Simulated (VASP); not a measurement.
Crystal: BiSbP2.

```xyz
8
Lattice="3.2143 0.0000 0.0000 -0.2912 6.4372 0.0000 -1.4107 -2.8826 11.1831" Properties=species:S:1:pos:R:3 pbc="T T T"
Sb   -1.4410   -1.2445   11.1768
Sb    2.9534    4.7992    0.0063
Bi    1.2807    3.4099    5.6922
Bi    0.2317    0.1447    5.4910
P    -0.2640    4.8337    2.6135
P     1.3379    3.3470    2.9506
P     0.1745    0.2077    8.2326
P     1.7764   -1.2791    8.5697
```

| Property | Result |
| --- | --- |
| Program | VASP 6.6.1 |
| Task | relaxation of cell and atoms |
| Functional | PBE |
| Potentials or basis | VASP PAW PBE potentials, release 64 (Sb, Bi_d, P) |
| Cutoff | 600 eV |
| k mesh | 6 × 4 × 2 |
| Occupations | gaussian, width 0.1 eV |
| Spin | no spin polarisation |

At the start: pressure -0.0 GPa; volume 28.92 Å³/atom.

Question: How do energy, volume and symmetry change on relaxing?

Answer: Over 24 steps the energy falls by 9.3 meV/atom and the volume is 29.53 Å³/atom (+2.1 %); space group P-1 (No. 2, to 0.1 Å) before and after.

Step by step:
```
step  energy change (eV)  largest force (eV/Å)  pressure (GPa)  volume (Å³)
   1              0.0000                0.2137           -0.04       231.39
   2             -0.0058                0.1972            0.09       231.14
   3             -0.0083                0.1954            0.24       230.85
   4             -0.0111                0.1773            0.20       231.01
   5             -0.0184                0.1587            0.05       231.50
   6             -0.0266                0.1550           -0.22       232.48
   7             -0.0275                0.1658           -0.34       232.92
   8             -0.0338                0.1607           -0.18       232.36
   9             -0.0396                0.1605            0.18       231.28
  10             -0.0398                0.1620            0.25       231.04
  11             -0.0457                0.1281            0.20       231.60
  12             -0.0550                0.1058            0.02       233.14
  13             -0.0557                0.1321           -0.04       233.73
  14             -0.0606                0.0762            0.03       234.07
  15             -0.0615                0.0907            0.07       234.27
  16             -0.0660                0.0699           -0.02       235.16
  17             -0.0663                0.0769           -0.04       235.44
  18             -0.0693                0.0702            0.00       235.61
  19             -0.0712                0.0848            0.06       235.84
  20             -0.0731                0.0704           -0.16       236.71
  21             -0.0731                0.0606           -0.14       236.60
  22             -0.0742                0.0480            0.07       235.99
  23             -0.0742                0.0401            0.03       236.11
  24             -0.0746                0.0328            0.00       236.26
```

Final structure:
```
CELL_PARAMETERS angstrom
3.21592 0.06371 0.13113
-0.16431 6.54714 0.01482
-1.01312 -2.91385 11.16449
ATOMIC_POSITIONS crystal
Sb 0.98532 0.27035 0.00073
Sb 0.01468 0.72965 0.99927
Bi 0.61110 0.75400 0.50610
Bi 0.38890 0.24600 0.49390
P 0.06449 0.84796 0.23136
P 0.56757 0.63605 0.26321
P 0.43243 0.36395 0.73679
P 0.93551 0.15204 0.76864
```

Cost: the PBE cell relaxation behind this (8 atoms in its input) took 40 min (wall time) on one MPI rank of Intel Xeon 6975P-C (Granite Rapids). The command was `mpirun -np 1 vasp_std > vasp.out`. The host was shared with other jobs, which can slow a run.
